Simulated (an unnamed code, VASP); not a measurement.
**One calculation of P, two programs**

The input POSCAR:

```
P
1.0
    1.6477431241     -5.4650377251      0.0000000000
    1.6477431241      5.4650377251      0.0000000000
    0.0000000000      0.0000000000      4.5436355900
P
4
Direct
    0.9041431300      0.0958568700      0.5888151700
    0.0958568700      0.9041431300      0.4111848300
    0.5958568700      0.4041431300      0.0888151700
    0.4041431300      0.5958568700      0.9111848300
```

File INCAR.step1:

```
SYSTEM = P
PREC = Accurate ; ENCUT = 520
EDIFF = 1E-5 ; ISMEAR = -1
SIGMA = 0.05 ; LREAL = .False.
LASPH = .True. ; NELM = 60
ALGO = Normal ; ISIF = 2
LWAVE = .True. ; LCHARG = .False.
NBANDS = 18 ; GGA = PE
```

Contents of INCAR.step2:

```
SYSTEM = P
PREC = Accurate ; ENCUT = 520
EDIFF = 1E-6 ; ISMEAR = -1
SIGMA = 0.05 ; LREAL = .False.
LASPH = .True. ; NELM = 60
ALGO = Normal ; ISIF = 2
LWAVE = .False. ; LCHARG = .False.
GGA = PE ; LHFCALC = .True.
AEXX = 0.25 ; PRECFOCK = Normal
NBANDS = 18 ; ISTART = 1
```

Contents of KPOINTS:

```
regular mesh
0
Gamma
  4 4 3
  0 0 0
```

Contents of input.yaml:

```yaml
crystal:
  lattice:
    - [1.6477431241, -5.4650377251, 0.0]
    - [1.6477431241, 5.4650377251, 0.0]
    - [0.0, 0.0, 4.54363559]
  atoms:
    - { symbol: P, position: [0.90414313, 0.09585687, 0.58881517] }
    - { symbol: P, position: [0.09585687, 0.90414313, 0.41118483] }
    - { symbol: P, position: [0.59585687, 0.40414313, 0.08881517] }
    - { symbol: P, position: [0.40414313, 0.59585687, 0.91118483] }
hamiltonian:
  xc: pbe0
  pseudopotentials: { kind: paw }
kpoints:
  mp_grid: { grid: [4, 4, 3] }
  band_path:
    path:
      - [[0.0, 0.0, 0.0], [0.2727265073, 0.2727265073, 0.0], [0.0, 0.5, 0.0], [0.0, 0.5, 0.5], [0.2727265073, 0.2727265073, 0.5], [0.0, 0.0, 0.5], [0.0, 0.0, 0.0], [-0.5, 0.5, 0.0], [-0.2727265073, 0.7272734927, 0.0], [-0.2727265073, 0.7272734927, 0.5], [-0.5, 0.5, 0.5], [-0.5, 0.5, 0.0]]
      - [[0.0, 0.0, 0.5], [-0.5, 0.5, 0.5]]
    npoints: 4
scf:
  occupations: { method: fermi_dirac, width: 0.05 }
  n_extra_bands: 10
output:
  forces: true
  stress: true
  eigenvalues: true
  fatbands: false
  write_density: true
  write_potential: true
  elf: true
  volumetric_format: npy
```

Alike in both runs: functional PBE0; k mesh 4 × 4 × 3; occupations fermi-dirac, width 0.05 eV; no spin polarisation.

|  | VASP | unnamed code |
| --- | --- | --- |
| version | VASP 6.6.1 | unnamed code |
| potentials or method | VASP PAW PBE potentials, release 64 (P) | unnamed-code PAW |
| plane-wave cutoff (eV) | 520 | 420 |
| valence electrons in the cell | 20 | 20 |
| task | single point | band structure |

The unnamed code gave:

| Item | Value |
| --- | --- |
| gap on the k mesh at the Fermi level (eV) | 1.36 |
| least direct gap on the mesh (eV) | 1.36 |
| pressure (GPa) | -0.1 |
| traceless stress, the component that is largest in VASP (GPa) | 1.24 |
| rms of the force components (eV/Å) | 0.099 |

Problem. What did VASP give for the same quantities?

Solution. gap on the k mesh at the Fermi level (eV): 1.41; least direct gap on the mesh (eV): 1.41; pressure (GPa): -0.8; traceless stress, the component that is largest in VASP (GPa): 1.20; rms of the force components (eV/Å): 0.122.

Atom by atom the forces differ by 0.047 eV/Å (rms over components).

The k mesh is coarse, so the values compare programs but aren't converged.

Run times:

|  | VASP | unnamed code |
| --- | --- | --- |
| wall time | not given | 8.6 min |
| run on | 1 core | 2 threads |
| processor | Intel Xeon Platinum 8259CL (Skylake/Cascade Lake) | Intel Xeon at 2.5 GHz (Skylake/Cascade Lake) |
| launch command | `mpirun -np 1 vasp_std > vasp.out` | `dft run input.yaml --threads 2 --pin off --max-ram 5632MiB --backend cpu --events-out ev --progress --plain --runs-dir out` |

Each run was timed once on a host shared with other jobs, which can slow it. A run may also have computed things that aren't shown. The unnamed code was a development build. These times show the scale of the cost.
